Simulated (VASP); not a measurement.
MgS, 4 atoms in the cell. It takes space group P6_3mc (No. 186, hexagonal). Conventional cell: a = 4.029 Å, b = 4.029 Å, c = 6.454 Å, α = 90.00°, β = 90.00°, γ = 120.00°. Within 3.2 Å of Mg (site symmetry 3m) lie 4 S at 2.45 to 2.46 Å. Within 3.2 Å of S (site symmetry 3m) lie 4 Mg at 2.45 to 2.46 Å. 

- Program: VASP 6.6.1
- Task: G0W0 quasiparticle levels
- Functional: r2SCAN
- Potentials or basis: VASP PAW PBE potentials, release 64 (Mg_GW, S_GW)
- Cutoff: 500 eV
- k mesh: 3 × 3 × 2
- Occupations: gaussian, width 0.01 eV
- Spin: no spin polarisation
- Dipole correction: no
- GW scheme: G0W0
- GW iterations: 1
- Cutoff of the response function: 60
- Frequency points: 48
- Empty bands: 120
- Further INCAR settings: ALGO = EVGW0; EDIFF = 1e-08; NBANDS = 128

Potentials or basis: VASP PAW PBE potentials, release 64 (Mg_GW, S_GW).

Command:

```console
$ cat potpaw_PBE.64/Mg_GW/POTCAR potpaw_PBE.64/S_GW/POTCAR > POTCAR
$ cp INCAR.step1 INCAR
$ mpirun -np 1 vasp_std > vasp.out
$ cp INCAR.step2 INCAR
$ mpirun -np 1 vasp_std > vasp.out
$ cp INCAR.step3 INCAR
$ mpirun -np 1 vasp_std > vasp.out
```

Hardware: 1 thread of Intel(R) Xeon(R) Platinum 8375C CPU @ 2.90GHz (Ice Lake), on a shared host.

How long does it take, and how much memory?

Wall time 8.8 min on 1 thread of Intel(R) Xeon(R) Platinum 8375C CPU @ 2.90GHz (Ice Lake) (shared host), peak memory 1 GiB. Counts: k points 6.
